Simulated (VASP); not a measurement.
KSi2: single point with PBE

KSi2:

```
K Si
1.0
     3.12155    0.00000    0.00000
    -1.56077    2.70334    0.00000
     0.00000    0.00000    8.53459
K Si
1 2
Direct
  0.00000 0.00000 0.00000
  0.00000 0.00000 0.63887
  0.00000 0.00000 0.36113
```

The cell was generated, and may not be a known phase.

```json
{"Program": "VASP 6.6.1", "Task": "single point", "Functional": "PBE", "Potentials or basis": "VASP PAW PBE potentials, release 64 (K_sv, Si)", "Cutoff": "500 eV", "k mesh": "6 × 6 × 2", "Occupations": "gaussian, width 0.1 eV", "Spin": "no spin polarisation"}
```

The pressure is 0.0 GPa and the largest force is 0.011 eV/Å. The band gap on the k mesh is zero (an odd number of electrons rules out a gap without spin polarisation).

Forces in eV/Å, atoms in the order of the input:
```
K    0.000  0.000  0.000
Si   0.000  0.000 -0.011
Si   0.000  0.000  0.011
```

Stress tensor (GPa, compression positive):
```
 0.05  0.00  0.00
 0.00  0.05  0.00
 0.00  0.00 -0.08
```

Levels at points of the mesh, in eV from the Fermi level:
| k point | band 6 | band 7 | band 8 | band 9 | band 10 | band 11 |
| --- | --- | --- | --- | --- | --- | --- |
| (0.00, 0.00, 0.00) | -7.95 | -4.15 | -0.24 | 1.34 | 4.61 | 4.61 |
| (0.50, 0.00, 0.00) | -4.35 | -4.15 | -2.41 | -1.12 | 0.95 | 2.22 |
| (0.00, 0.00, 0.50) | -8.17 | -3.42 | -1.34 | 1.63 | 4.61 | 4.61 |
| (0.50, 0.00, 0.50) | -4.40 | -4.38 | -2.20 | -0.46 | 0.74 | 1.03 |

Wall time 14 s on 1 thread of Intel Xeon 8481C, with other jobs on the host, peak memory 0.18 GiB.

Caveat: the k points lie up to 0.39 Å⁻¹ apart, too coarse for converged energies and pressures of a metal; an odd number of electrons without spin polarisation forces a metal; a magnetic or distorted state may lie lower.
